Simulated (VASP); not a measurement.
A run of VASP 6.6.1:

Contents of INCAR:

```
SYSTEM = AlH3
  PREC = Accurate
  ENCUT = 520
  EDIFF = 1E-6
  ISMEAR = 0
  SIGMA = 0.1
  LREAL = .FALSE.
  LASPH = .TRUE.
  NELM = 100
  ALGO = Normal
  ISIF = 2
  LWAVE = .FALSE.
  LCHARG = .TRUE.
  GGA = PE
  LELF = .TRUE.
  LVHAR = .TRUE.
  NBANDS = 16
```

File KPOINTS:

```
Automatic mesh
0
G
  4 4 4
  0 0 0
```

POSCAR

```
AlH3
1.0
    2.2374160000      3.9207770000      0.1540040000
   -2.1253740000      3.8560890000     -0.0054930000
    0.1036980000     -2.5164650000      3.9159570000
Al H
2 6
Direct
    0.0173921049     -0.0018210558      0.9909275161
    0.5172694866      0.4756580116      0.5073593044
    0.8205100075      0.6543774062      0.7318994238
    0.2199449851      0.8451298539      0.6734034339
    0.6473330154      0.2468011591      0.7606947178
    0.1253027525      0.3801912615      0.2307492818
    0.7768092468      0.0598521400      0.2691926997
    0.3828719590      0.7441471042      0.2298410802
```

Potentials or basis: VASP PAW PBE potentials, release 64 (Al, H).

Launch:

```bash
$ cat potpaw_PBE.64/Al/POTCAR potpaw_PBE.64/H/POTCAR > POTCAR
$ mpirun -np 1 vasp_std > vasp.out
```

Hardware: 1 thread of Intel(R) Xeon(R) 6975P-C (Granite Rapids), on a shared host.

Problem. Estimate the wall time of this run.

Solution. Run time: 16 s on 1 thread of Intel(R) Xeon(R) 6975P-C (Granite Rapids) (shared host), peak memory 0.2 GiB. Counts: scf iterations 13, k points 36.
